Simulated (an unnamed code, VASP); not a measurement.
**One calculation of GaNi, two programs**

```
CELL_PARAMETERS angstrom
2.89080 0.00000 0.00000
0.00000 2.89080 0.00000
0.00000 0.00000 2.89080
ATOMIC_POSITIONS crystal
Ga 0.00227 0.02022 0.99983
Ni 0.52443 0.50790 0.50061
```

Alike in both runs: task single point; functional LDA; k mesh 7 × 7 × 7; occupations fermi-dirac, width 0.1 eV; collinear spin.

|  | VASP | unnamed code |
| --- | --- | --- |
| version | VASP 6.6.1 | unnamed code |
| potentials or method | VASP PAW LDA potentials, release 64 (Ga_d, Ni), cutoff 520 eV | plane waves, PAW |
| valence electrons in the cell | 23 | 31 |

```tsv
	VASP	unnamed code	unnamed code less VASP
pressure (GPa)	-8.0	-8.4	-0.44
traceless stress, the component that is largest in VASP (GPa)	-0.35	-0.35	+0.003
rms of the force components (eV/Å)	0.183	0.179	-0.0044
net moment per atom (μB)	0.00	0.00	0.000
```

LDA's correlation is that of Perdew and Zunger in VASP and of Perdew and Wang (1992) in the unnamed code. Atom by atom the forces differ by 0.004 eV/Å (rms over components). VASP's potentials hold 23 valence electrons a cell and the unnamed code's 31, so a difference there can come from the potentials and not from the codes. The unnamed code's warnings: seeded moment not kept, stress scf threshold loose.

Run times:

|  | VASP | unnamed code |
| --- | --- | --- |
| wall time | not given | 37 s |
| run on | 1 core | 1 thread |
| processor | Intel Xeon 6975P-C (Granite Rapids) | Arm Neoverse V1 |
| launch command | `mpirun -np 1 vasp_std > vasp.out` | not recorded |

Each time is that of a single run on a host shared with other jobs, which can slow it. A run may also have computed things that aren't shown. The unnamed code was a development build. These times show the scale of the cost.
